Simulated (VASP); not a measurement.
# Si16B (a cell with a defect) in VASP: single point with PBEsol

Aim: the single point of Si16B (a cell with a defect) with PBEsol.

Program: VASP 6.6.1. These are calculated values, not measurements. Logs are shortened: lines on timing, memory, paths and dates and some standing lists are left out, and cuts for length are marked.

### Step 1. The cell of the first run

The cell holds a defect, 17 atoms: a = 7.679 Å, b = 7.679 Å, c = 7.679 Å, α = 60.00°, β = 60.00°, γ = 60.00°.

### Step 2. Single point, PBEsol, collinear spin

Contents of INCAR:

```
PREC     = Accurate       # precision mode
ENCUT    = 520            # plane-wave cutoff, eV
EDIFF    = 1E-7           # SCF threshold, eV
ISMEAR   = 0              # smearing method
SIGMA    = 0.02           # smearing width, eV
LREAL    = Auto         
LASPH    = True           # aspherical terms in the spheres
NELM     = 150            # most SCF steps
ALGO     = Normal         # electronic algorithm
ISIF     = 2              # what is computed and relaxed
LWAVE    = False          # write WAVECAR
LCHARG   = False          # write CHGCAR
ISPIN    = 2              # spin polarisation
MAGMOM   = 0 0 0 0 0 0 0 0 0 0 0 0 0 0 0 0 1 # initial moments
LORBIT   = 11             # projections on sites
GGA      = PS             # functional
NBANDS   = 52             # bands
```

Contents of KPOINTS:

```
regular mesh
0
Gamma
  2 2 2
```

Contents of POSCAR:

```
Si16B
1.0
    0.0000000000      5.4300000000      5.4300000000
    5.4300000000      0.0000000000      5.4300000000
    5.4300000000      5.4300000000      0.0000000000
Si B
16 1
Direct
   -0.0005517373      0.0014765066     -0.0006148179
    0.1224547540      0.1269822292      0.1228463770
    0.0111375118     -0.0037393594      0.4963687081
    0.1225246327      0.1276276073      0.6272068900
   -0.0006961411      0.4990417909     -0.0009501329
    0.1234415567      0.6253721346      0.1247659572
   -0.0005258426      0.4996942818      0.5008150278
    0.1223487399      0.6227244158      0.6268807624
    0.4967597353     -0.0032694476      0.0096088502
    0.6269044172      0.1278145546      0.1227884087
    0.4977355124     -0.0018262994      0.4979998431
    0.6281303737      0.1243809891      0.6257980477
    0.4994925676      0.5000855467     -0.0002069496
    0.6267432946      0.6224041958      0.1224263240
    0.4970106773      0.5084797210      0.4970844232
    0.6269744856      0.6229217596      0.6274570279
    0.3837383323      0.8731299834      0.3770996130
```

Potentials or basis: VASP PAW PBE potentials, release 64 (Si, B).

On the command line:

```sh
$ cat potpaw_PBE.64/Si/POTCAR potpaw_PBE.64/B/POTCAR > POTCAR
$ mpirun -np 1 vasp_std > vasp.out
```

OUTCAR:

```text
PREC = Accurate
   ENCUT = 520
   EDIFF = 1E-7
   ISMEAR = 0
   LREAL = Auto
   LASPH = True
   NELM = 150
   ISIF = 2
   ISPIN = 2
   LORBIT = 11
   GGA = PS

 ion  position               nearest neighbor table
   1  0.999  0.001  0.999-   2 2.33   4 2.33  10 2.34   6 2.36
   2  0.122  0.127  0.123-   1 2.33   5 2.33   3 2.34   9 2.35
   3  0.011  0.996  0.496-  17 2.34   2 2.34   8 2.34   4 2.34  12 2.40
   4  0.123  0.128  0.627-   7 2.33   1 2.33   3 2.34  11 2.35
   5  0.999  0.499  0.999-   2 2.33   8 2.33  14 2.34   6 2.36
   6  0.123  0.625  0.125-  13 2.36   7 2.36   1 2.36   5 2.36
   7  0.999  0.500  0.501-   8 2.33   4 2.33  16 2.34   6 2.36
   8  0.122  0.623  0.627-   7 2.33   5 2.33   3 2.34  15 2.35
   9  0.497  0.997  0.010-  17 2.31   2 2.35  14 2.35  10 2.35  12 2.41
  10  0.627  0.128  0.123-  13 2.33   1 2.34   9 2.35  11 2.35
  11  0.498  0.998  0.498-  17 2.26   4 2.35  10 2.35  16 2.35  12 2.41
  12  0.628  0.124  0.626-   3 2.40   9 2.41  15 2.41  11 2.41
  13  0.499  0.500  1.000-  14 2.33  10 2.33  16 2.33   6 2.36
  14  0.627  0.622  0.122-  13 2.33   5 2.34   9 2.35  15 2.35
  15  0.497  0.508  0.497-  17 2.29   8 2.35  14 2.35  16 2.35  12 2.41
  16  0.627  0.623  0.627-  13 2.33   7 2.34  15 2.35  11 2.35
  17  0.384  0.873  0.377-  11 2.26  15 2.29   9 2.31   3 2.34

  LATTYP: Found a face centered cubic cell.
 ALAT       =    10.8600000000

  Lattice vectors:

 A1 = (   0.0000000000,   5.4300000000,   5.4300000000)
 A2 = (   5.4300000000,   0.0000000000,   5.4300000000)
 A3 = (   5.4300000000,   5.4300000000,   0.0000000000)

Analysis of symmetry for initial positions (statically):
=====================================================================
 Subroutine PRICEL returns:
 Original cell was already a primitive cell.

 Routine SETGRP: Setting up the symmetry group for a
 face centered cubic supercell.

 Subroutine GETGRP returns: Found  1 space group operations
 (whereof  1 operations were pure point group operations)
 out of a pool of 48 trial point group operations.

The static configuration has the point symmetry C_1 .

Analysis of symmetry for dynamics (positions and initial velocities):
=====================================================================
 Subroutine PRICEL returns:
 Original cell was already a primitive cell.

 Routine SETGRP: Setting up the symmetry group for a
 face centered cubic supercell.

 Subroutine GETGRP returns: Found  1 space group operations
 (whereof  1 operations were pure point group operations)
 out of a pool of 48 trial point group operations.

The dynamic configuration has the point symmetry C_1 .

Analysis of structural, dynamic, and magnetic symmetry:
=====================================================================
 Subroutine PRICEL returns:
 Original cell was already a primitive cell.

 Routine SETGRP: Setting up the symmetry group for a
 face centered cubic supercell.

 Subroutine GETGRP returns: Found  1 space group operations
 (whereof  1 operations were pure point group operations)
 out of a pool of 48 trial point group operations.

The overall configuration has the point symmetry C_1 .

 Subroutine INISYM returns: Found  1 space group operations
 (whereof  1 operations are pure point group operations),
 and found     1 'primitive' translations

----------------------------------------------------------------------------------------

                                     Primitive cell

  volume of cell :     320.2060

  direct lattice vectors                    reciprocal lattice vectors
     0.000000000  5.430000000  5.430000000    -0.092081031  0.092081031  0.092081031
     5.430000000  0.000000000  5.430000000     0.092081031 -0.092081031  0.092081031
     5.430000000  5.430000000  0.000000000     0.092081031  0.092081031 -0.092081031

  length of vectors
     7.679179644  7.679179644  7.679179644     0.159489025  0.159489025  0.159489025

  position of ions in fractional coordinates (direct lattice)
     0.999448263  0.001476507  0.999385182
     0.122454754  0.126982229  0.122846377
     0.011137512  0.996260641  0.496368708
     0.122524633  0.127627607  0.627206890
     0.999303859  0.499041791  0.999049867
     0.123441557  0.625372135  0.124765957
[... 9 lines left out ...]
     0.626974486  0.622921760  0.627457028
     0.383738332  0.873129983  0.377099613

  ion indices of the primitive-cell ions
   primitive index   ion index
[... 36 lines left out ...]
  Shift w.r.t. Gamma in fractional coordinates (k-lattice)
     0.000000000  0.000000000  0.000000000

 Subroutine IBZKPT returns following result:
 ===========================================

 Found      8 irreducible k-points:

 Following reciprocal coordinates:
            Coordinates               Weight
  0.000000  0.000000  0.000000      1.000000
  0.500000  0.000000  0.000000      1.000000
  0.000000  0.500000  0.000000      1.000000
  0.000000  0.000000  0.500000      1.000000
  0.500000  0.500000  0.500000      1.000000
  0.500000  0.500000  0.000000      1.000000
  0.000000  0.500000  0.500000      1.000000
  0.500000  0.000000  0.500000      1.000000
   k-points           NKPTS =      8   k-points in BZ     NKDIM =      8   number of bands    NBANDS=     52
   number of dos      NEDOS =    301   number of ions     NIONS =     17
   total plane-waves  NPLWV = 216000
   dimension x,y,z NGX =    60 NGY =   60 NGZ =   60
   dimension x,y,z NGXF=   120 NGYF=  120 NGZF=  120
   ions per type =              16   1
   NGX,Y,Z   is equivalent  to a cutoff of  12.99, 12.99, 12.99 a.u.
   NGXF,Y,Z  is equivalent  to a cutoff of  25.98, 25.98, 25.98 a.u.
 SYSTEM =  unknown system
   PREC   = accura    normal or accurate (medium, high low for compatibility)
   ISTART =      0    job   : 0-new  1-cont  2-samecut
   ICHARG =      2    charge: 1-file 2-atom 10-const
   ISPIN  =      2    spin polarized calculation?
   LNONCOLLINEAR =      F non collinear calculations
   LSORBIT =      F    spin-orbit coupling
   LASPH  =      T    aspherical Exc in radial PAW
   ENCUT  =  520.0 eV  38.22 Ry    6.18 a.u.  14.28 14.28 14.28*2*pi/ulx,y,z
   NELM   =    150;   NELMIN=  2; NELMDL= -5     # of ELM steps
   EDIFF  = 0.1E-06   stopping-criterion for ELM
   LREAL  =      T    real-space projection
   EDIFFG = 0.1E-05   stopping-criterion for IOM
   NSW    =      0    number of steps for IOM
   IBRION =     -1    ionic relax: 0-MD 1-quasi-New 2-CG
   NFREE  =      0    steps in history (QN), initial steepest desc. (CG)
   ISIF   =      2    stress and relaxation
   ISYM   =      2    0-nonsym 1-usesym 2-fastsym
   POTIM  = 0.5000    time-step for ionic-motion
   TEBEG  =    0.0;   TEEND  =   0.0 temperature during run
   PSTRESS=    0.0 pullay stress
   NELECT =      67.0000    total number of electrons
   NUPDOWN=      -1.0000    fix difference up-down
   EMIN   =  10.00;   EMAX   =-10.00  energy-range for DOS
   EFERMI =   0.00;   METHOD = LEGACY
   ISMEAR =     0;   SIGMA  =   0.02  broadening in eV -4-tet -1-fermi 0-gaus
   EFERMI_NEDOS =   21; number of points for ismear=-14 and -15
   IALGO  =     38    algorithm
   IMIX   =      4    mixing-type and parameters
     AMIX     =   0.40;   BMIX     =  1.00
     AMIX_MAG =   1.60;   BMIX_MAG =  1.00
  volume/ion in A,a.u.               =      18.84       127.11
  Fermi-wavevector in a.u.,A,eV,Ry     =   0.971904  1.836632 12.852022  0.944597
  Thomas-Fermi vector in A             =   2.102159
   LORBIT       =     11    0 simple, 1 ext, 2 COOP (PROOUT), +10 PAW based schemes
   GGA     = PS    functional components
   LHFCALC =     F    Hartree Fock is set to
   AEXX    =    0.0000 exact exchange contribution
   IVDW    =     0    specifies the selected vdW correction
   LEPSILON=     F    determine dielectric tensor
   LRPA    =     F    only Hartree local field effects (RPA)
 spin polarized calculation
 Gauss-broadening in eV      SIGMA  =   0.02
  energy-cutoff  :      520.00
  volume of cell :      320.21
 maximum number of plane-waves:      8646
 NGX is ok and might be reduce to    60

 number of electron      67.0000000 magnetization      -0.0000013

 number of electron      67.0000000 magnetization       0.0000030

 Free energy of the ion-electron system (eV)
  ---------------------------------------------------
  ext. energy  EPLUGINS =         0.00000000
  ---------------------------------------------------
  free energy    TOTEN  =       -94.29015667 eV

  energy without entropy =      -94.29015667  energy(sigma->0) =      -94.29015667

 E-fermi :   6.2509     XC(G=0):  -9.7076

 val. band max:        6.1370241542   @ k =   0.5000   0.0000   0.0000
 cond. band min:       6.3551735391   @ k =   0.0000   0.0000   0.0000
 fundamental gap:      0.2181493849
 Fermi energy:         6.2508627574

 spin component 1

 k-point     1 :       0.0000    0.0000    0.0000
  band No.  band energies     occupation
      1      -6.3447      1.00000
      2      -3.9325      1.00000
      3      -3.8763      1.00000
      4      -3.8679      1.00000
      5      -3.8481      1.00000
      6      -2.4937      1.00000
[... 373 lines left out ...]
     44       9.9300      0.00000
     45      10.0518      0.00000
 Fermi energy:         6.2508627574

 spin component 2

 k-point     1 :       0.0000    0.0000    0.0000
  band No.  band energies     occupation
      1      -6.3447      1.00000
      2      -3.9325      1.00000
      3      -3.8763      1.00000
      4      -3.8679      1.00000
      5      -3.8481      1.00000
      6      -2.4937      1.00000
[... 373 lines left out ...]
     44       9.9300      0.00000
     45      10.0518      0.00000
 [bands above 45 left out]

------------------------ aborting loop because EDIFF is reached ----------------------------------------

  FORCE on cell =-STRESS in cart. coord.  units (eV):
  Direction    XX          YY          ZZ          XY          YZ          ZX
  --------------------------------------------------------------------------------------
  -------------------------------------------------------------------------------------
  Total        2.7074538      2.6932153      2.7007950      0.0958990     -0.0096184      0.1487506
  in kB       13.5469693     13.4757258     13.5136514      0.4798385     -0.0481264      0.7442859
  external PRESSURE =      13.5121155 kB  Pullay stress =       0.0000000 kB

 VOLUME and BASIS-vectors are now :
 -----------------------------------------------------------------------------
  energy-cutoff  :      520.00
  volume of cell :      320.21
      direct lattice vectors                 reciprocal lattice vectors
     0.000000000  5.430000000  5.430000000    -0.092081031  0.092081031  0.092081031
     5.430000000  0.000000000  5.430000000     0.092081031 -0.092081031  0.092081031
     5.430000000  5.430000000  0.000000000     0.092081031  0.092081031 -0.092081031

 POSITION                                       TOTAL-FORCE (eV/Angst)
 -----------------------------------------------------------------------------------
      5.43468     10.85367      5.43502         0.019551     -0.008881      0.000308
      1.35657      1.33199      1.35444        -0.007782      0.008479      0.019149
      8.10498      2.75576      5.47017        -0.015375      0.002721      0.005354
      4.09875      4.07104      1.35833        -0.019997      0.017449      0.005393
      8.13464     10.85106      8.13602         0.001781     -0.020096     -0.020522
      4.07325      1.34777      4.06606        -0.007702     -0.014316     -0.005878
[... 9 lines left out ...]
      6.78956      6.81156      6.78694        -0.008085     -0.030540      0.000905
      6.78875      4.13135      6.82479        -0.013096     -0.004796     -0.002973
 -----------------------------------------------------------------------------------
    total drift:                                0.000030     -0.000521      0.003311

  FREE ENERGIE OF THE ION-ELECTRON SYSTEM (eV)
  ---------------------------------------------------
  free  energy   TOTEN  =       -94.2901566656 eV

  energy  without entropy=      -94.2901566656  energy(sigma->0) =      -94.29015667

 total charge

# of ion       s       p       d       tot
------------------------------------------
    1        0.742   0.953   0.000   1.696
    2        0.757   0.934   0.000   1.690
    3        0.740   0.943   0.000   1.683
    4        0.758   0.930   0.000   1.688
    5        0.742   0.954   0.000   1.695
    6        0.742   0.954   0.000   1.695
[... 9 lines left out ...]
   16        0.759   0.926   0.000   1.684
   17        0.816   0.761   0.000   1.577
--------------------------------------------------
tot         12.816  15.759   0.000  28.575

 magnetization (x)

# of ion       s       p       d       tot
------------------------------------------
    1        0.000  -0.000   0.000  -0.000
    2        0.000   0.000   0.000   0.000
    3        0.000  -0.000   0.000  -0.000
    4        0.000   0.000   0.000   0.000
    5       -0.000  -0.000   0.000  -0.000
    6       -0.000  -0.000   0.000  -0.000
[... 9 lines left out ...]
   16        0.000  -0.000   0.000   0.000
   17       -0.000  -0.000   0.000  -0.000
--------------------------------------------------
tot         -0.000  -0.000   0.000  -0.000
```

Run time: 16 min. Hardware: 1 thread of Intel Xeon 8259CL, shared host; peak memory 0.71 GiB.

Results:

```yaml
Free_energy: -94.2902 eV
Pressure: 1.4 GPa
Largest_force: 0.032 eV/Å
Net_moment: 0.00 μB per cell
Valence_electrons_inside_the_program's_atomic_spheres: Si 1.70, 1.69, 1.68, 1.67 (each value once); B 1.58
```

Forces on the atoms (eV/Å):
```
Si   0.020 -0.009  0.000
Si  -0.008  0.008  0.019
Si  -0.015  0.003  0.005
Si  -0.020  0.017  0.005
Si   0.002 -0.020 -0.021
Si  -0.008 -0.014 -0.006
Si   0.015  0.002 -0.005
Si  -0.004  0.026  0.014
Si   0.001 -0.002 -0.014
Si  -0.013  0.007 -0.024
Si   0.017  0.003  0.011
Si   0.020 -0.008 -0.007
Si   0.000  0.022  0.016
Si   0.019  0.017  0.014
Si  -0.005 -0.017 -0.007
Si  -0.008 -0.031  0.001
B   -0.013 -0.005 -0.003
```

Caveat: the k points lie up to 0.50 Å⁻¹ apart; the PAW data sets were made with another functional, which shifts forces and pressure a little.
